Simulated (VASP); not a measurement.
Wanted: the native input for a VASP 6.6.1 run.

```yaml
Task: relaxation of cell and atoms
Functional: LDA
Potentials_or_basis: VASP PAW LDA potentials, release 64 (Hf_pv)
Cutoff: 500 eV
k_mesh: 11 × 11 × 11
Occupations: fermi-dirac, width 0.05 eV
Spin: no spin polarisation
Dipole_correction: no
Further_INCAR_settings: ALGO = Normal; EDIFF = 1e-07; IBRION = 2; EDIFFG = -0.005; NSW = 60; ISIF = 3
```

The structure of Hf lies in POSCAR:

```
Hf
1.0
    0.0000000000      2.9640619452      2.9640619452
    2.9640619452      0.0000000000      2.9640619452
    2.9640619452      2.9640619452      0.0000000000
Hf
2
Direct
   -0.1250000000     -0.1250000000     -0.1250000000
    0.1250000000      0.1250000000      0.1250000000
```

This isn't the form of Hf at room conditions, which is hcp.

These files were run (other wordings do the same):

INCAR

```
ALGO = Normal
EDIFF = 1E-7
EDIFFG = -0.005
ENCUT = 500
GGA = CA
GGA_COMPAT = F
IBRION = 2
ISIF = 3
ISMEAR = -1
LASPH = T
LCHARG = F
LREAL = F
LWAVE = F
NELM = 120
NELMIN = 4
NSW = 60
PREC = Accurate
SIGMA = 0.05
```

KPOINTS

```
k-points
0
Gamma
  11 11 11
```

Potentials or basis: VASP PAW LDA potentials, release 64 (Hf_pv).

Command:

```console
$ cat potpaw_LDA.64/Hf_pv/POTCAR > POTCAR
$ mpirun -np 1 vasp_std > vasp.out
```

It gave:

| Property | Result |
| --- | --- |
| Relaxed volume | 29.80 Å³/atom |
| Relaxed cell | a = 4.385 Å, b = 4.385 Å, c = 4.385 Å, α = 60.00°, β = 60.00°, γ = 60.00° |
| Space group after relaxing (to 0.1 Å) | Fd-3m (No. 227) |
| Energy gained by relaxing | 56.7 meV/atom |
| Ionic steps | 18 |
| Pressure after relaxing | 0.0 GPa |
| Band gap on the k mesh | zero (bands 10 and 11 overlap by 0.62 eV) |

Caveat: spin-orbit coupling is left out, which moves the levels of the heavy elements.

Run time: 2.4 min on 1 thread of Intel(R) Xeon(R) Processor (Emerald Rapids) (shared host), peak memory 0.18 GiB.
